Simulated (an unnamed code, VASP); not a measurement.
One calculation of SnRu4, two programs

```
Sn Ru
1.0
     6.16289    0.00000    0.00000
     0.00000    6.16289    0.00000
     0.00000    0.00000    2.67560
Sn Ru
1 4
Direct
  0.50000 0.50000 0.50000
  0.18703 0.18703 0.50000
  0.81297 0.81297 0.50000
  0.18703 0.81297 0.50000
  0.81297 0.18703 0.50000
```

Alike in both runs: functional PBE; k mesh 6 × 6 × 14; occupations gaussian, width 0.1 eV; no spin polarisation.

The unnamed code relaxed the structure, and its values are those at the end. VASP's run is a single point on that final structure, the one shown.

```csv
,VASP,unnamed code
version,VASP 6.6.1,unnamed code
potentials or method,"VASP PAW PBE potentials, release 64 (Sn_d, Ru_sv)","scalar-relativistic, plane waves, PAW"
plane-wave cutoff (eV),560,420
valence electrons in the cell,78,78
```

VASP gave:

| Property | Result |
| --- | --- |
| gap on the k mesh at the Fermi level (eV) | none |
| pressure (GPa) | -0.2 |
| rms of the force components (eV/Å) | 0.015 |

Question: What did the unnamed code give for the same quantities?

Answer: gap on the k mesh at the Fermi level (eV): none; pressure (GPa): 0.0; rms of the force components (eV/Å): 0.006.

A gap of «none» marks a metal or a gap that the smearing closes. The functional is the same, so the differences come from potentials, cutoffs and numerics.

How long it took:

|  | unnamed code | VASP |
| --- | --- | --- |
| wall time | 232 s | not given |
| run on | 1 thread | 1 core |
| processor | AMD EPYC (Zen 3) | AMD EPYC 7R13 (Zen 3) |
| launch command | `dft run input.yaml --threads 1 --pin off --max-ram 2560MiB --backend cpu --events-out ev --progress --plain --runs-dir out` | `mpirun -np 1 vasp_std > vasp.out` |

Each time is that of a single run on a host shared with other jobs, which can slow it. The unnamed code's time covers its whole relaxation, of 4 steps. The unnamed code was a development build. These times show the scale of the cost.
